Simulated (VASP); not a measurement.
Write the native input for VASP 6.6.1 that does the following.

* Task: single point
* Functional: PBE
* Potentials or basis: VASP PAW PBE potentials, release 64 (Be, Se)
* Cutoff: 600 eV
* k mesh: 6 × 6 × 2
* Occupations: gaussian, width 0.1 eV
* Spin: no spin polarisation
* Dipole correction: no
* Further INCAR settings: ALGO = Normal; EDIFF = 1e-06; NBANDS = 25

The structure of Be2Se lies in POSCAR:

```
Be2Se
1.0
    3.4646453002      0.0000000000      0.0000000000
    0.0000000000      3.4646453002      0.0000000000
    0.0000000000      0.0000000000     11.3075687367
Be Se
6 3
Direct
    0.5000000000      0.0000000000      0.6430645695
    0.0000000000      0.0000000000      0.5000000000
    0.0000000000      0.5000000000      0.3569354305
    0.5000000000      0.5000000000      0.5000000000
    0.5000000000      0.0000000000      0.1190303606
    0.0000000000      0.5000000000      0.8809696394
    0.5000000000      0.5000000000      0.7612813433
    0.5000000000      0.5000000000      0.2387186567
    0.0000000000      0.0000000000      0.0000000000
```

The input as run:

INCAR

```
  ALGO = Normal
  EDIFF = 1E-6
  ENCUT = 600
  GGA = PE
  GGA_COMPAT = False
  ISIF = 2
  ISMEAR = 0
  LASPH = True
  LCHARG = False
  LREAL = False
  LWAVE = False
  NBANDS = 25
  NELM = 120
  PREC = Accurate
  SIGMA = 0.1
```

KPOINTS

```
k-points
0
Gamma
  6 6 2
```

Potentials or basis: VASP PAW PBE potentials, release 64 (Be, Se).

Command:

```sh
$ cat potpaw_PBE.64/Be/POTCAR potpaw_PBE.64/Se/POTCAR > POTCAR
$ mpirun -np 1 vasp_std > vasp.out
```

It gave:

The pressure is 0.1 GPa and the largest force is 0.086 eV/Å. The band gap on the k mesh is zero (bands 15 and 16 overlap by 1.67 eV).

Run time: 70 s on 1 thread of Intel Xeon 8481C, with other jobs on the host, peak memory 0.29 GiB.
